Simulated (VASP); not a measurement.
Here is a VASP 6.6.1 calculation.

File INCAR:

```
PREC     = Accurate       # precision mode
ENCUT    = 700            # plane-wave cutoff, eV
EDIFF    = 1E-6           # SCF threshold, eV
ISMEAR   = -1             # smearing method
SIGMA    = 0.15           # smearing width, eV
LREAL    = False          # projectors in reciprocal space
LASPH    = True           # aspherical terms in the spheres
NELM     = 120            # most SCF steps
ALGO     = Normal         # electronic algorithm
ISIF     = 2              # what is computed and relaxed
LWAVE    = False          # write WAVECAR
LCHARG   = False          # write CHGCAR
GGA      = PE             # functional
NBANDS   = 53             # bands
GGA_COMPAT= False
```

File KPOINTS:

```
Automatic mesh
0
Gamma
  8 8 8
```

Contents of POSCAR:

```
BeCd3O4
1.0
    4.7772142036      0.0000000000      0.0000000000
    0.0000000000      4.7772142036      0.0000000000
    0.0000000000      0.0000000000      4.7772142036
Be Cd O
1 3 4
Direct
    0.0000000000      0.0000000000      0.0000000000
    0.0000000000      0.5000000000      0.5000000000
    0.5000000000      0.5000000000      0.0000000000
    0.5000000000      0.0000000000      0.5000000000
    0.7949614050      0.7949614050      0.2050385950
    0.7949614050      0.2050385950      0.7949614050
    0.2050385950      0.7949614050      0.7949614050
    0.2050385950      0.2050385950      0.2050385950
```

Potentials or basis: VASP PAW PBE potentials, release 64 (Be, Cd_sv_GW, O).

Command:

```bash
$ cat potpaw_PBE.64/Be/POTCAR potpaw_PBE.64/Cd_sv_GW/POTCAR potpaw_PBE.64/O/POTCAR > POTCAR
$ mpirun -np 1 vasp_std > vasp.out
```

Predict the largest force.

0.006 eV/Å.

Estimate the band gap on the k mesh.

0.02 eV (least direct gap 0.58 eV).

Forces in eV/Å, atoms in the order of the input:
```
Be   0.000  0.000  0.000
Cd   0.000  0.000  0.000
Cd   0.000  0.000  0.000
Cd   0.000  0.000  0.000
O   -0.004 -0.004  0.004
O   -0.004  0.004 -0.004
O    0.004 -0.004 -0.004
O    0.004  0.004  0.004
```

Caveat: the smearing spreads over this small gap; semilocal functionals underestimate gaps, and a narrow one can read as zero. A k mesh can miss the band edges.

The PBE single point behind this (8 atoms in its input) took 5.8 min of wall time on one MPI rank of Intel Xeon Platinum 8488C (Sapphire Rapids). The host was shared with other jobs.
